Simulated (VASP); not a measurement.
Here is a VASP 6.6.1 calculation.

Contents of INCAR:

```
SYSTEM = Ta3N
PREC = Accurate
ENCUT = 520
EDIFF = 1E-6
ISMEAR = 0
SIGMA = 0.15
LREAL = .False.
LASPH = .True.
NELM = 100
ALGO = Normal
ISIF = 2
LWAVE = .False.
LCHARG = .False.
GGA = PE
NBANDS = 27
```

The input KPOINTS:

```
regular mesh
0
Gamma
  18 18 6
  0 0 0
```

Contents of POSCAR:

```
Ta3N
1.0
    3.0217748255      0.0000000000      0.0000000000
   -1.5108874128      2.6169337634      0.0000000000
    0.0000000000      0.0000000000      7.5575881873
Ta N
3 1
Direct
    0.0000000000      0.0000000000      0.5000000000
    0.3333333333      0.6666666667      0.1378693717
    0.6666666667      0.3333333333      0.8264049453
    0.0000000000      0.0000000000      0.0000000000
```

Potentials or basis: VASP PAW PBE potentials, release 64 (Ta_pv, N).

The run is started by

```sh
$ cat potpaw_PBE.64/Ta_pv/POTCAR potpaw_PBE.64/N/POTCAR > POTCAR
$ mpirun -np 1 vasp_std > vasp.out
```

(1) Estimate the largest force.

(2) Estimate the pressure.

Answers

(1) 4.445 eV/Å.

(2) 10.4 GPa.

Caveat: the cell differs from its parent crystal (atom 2 (Ta) moved -0.270 Å along Cartesian [0 0 1]); the stress differs along the axes, from 5 to 13 GPa; forces of over 1 eV/Å act on the atoms, so gaps and moduli don't describe the material at rest.

Time and hardware: the PBE single point behind this (4 atoms in its input) took 2.2 min of wall time on one MPI rank of Intel Xeon 6975P-C (Granite Rapids). The host was shared, so the time is rough.
